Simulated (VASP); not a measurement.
Write the native input for VASP 6.6.1 that does the following.

- Task: single point
- Functional: PBE
- Potentials or basis: VASP PAW PBE potentials, release 64 (H)
- Cutoff: 400 eV
- k mesh: 1 × 1 × 1
- Occupations: gaussian, width 0.01 eV
- Spin: no spin polarisation
- Dipole correction: no
- Further INCAR settings: ALGO = Normal; EDIFF = 1e-06; NBANDS = 8; NELMDL = -8

The structure of H2 lies in POSCAR:

```
H
1.0
   11.0000000000      0.0000000000      0.0000000000
    0.0000000000     11.5000000000      0.0000000000
    0.0000000000      0.0000000000     12.0000000000
H
2
Direct
    0.4545454545      0.4782608696      0.4666567231
    0.4545454545      0.4782608696      0.5291766103
```

These files were run (other wordings do the same):

INCAR

```
PREC = Accurate
ENCUT = 400
EDIFF = 1E-6
ISMEAR = 0
SIGMA = 0.01
LREAL = F
LASPH = T
NELM = 120
ALGO = Normal
ISIF = 2
LWAVE = F
LCHARG = F
GGA = PE
NBANDS = 8
GGA_COMPAT = F
NELMDL = -8
```

KPOINTS

```
Automatic mesh
0
Gamma
  1 1 1
```

Potentials or basis: VASP PAW PBE potentials, release 64 (H).

The run is started by

```sh
$ cat potpaw_PBE.64/H/POTCAR > POTCAR
$ mpirun -np 1 vasp_gam > vasp.out
```

It gave:

- Largest force: 0.013 eV/Å
- Gap between the frontier levels: 10.17 eV

Wall time 21 s on 1 thread of AMD EPYC 9R45 96-Core Processor (Zen 5) (shared host), peak memory 0.74 GiB.
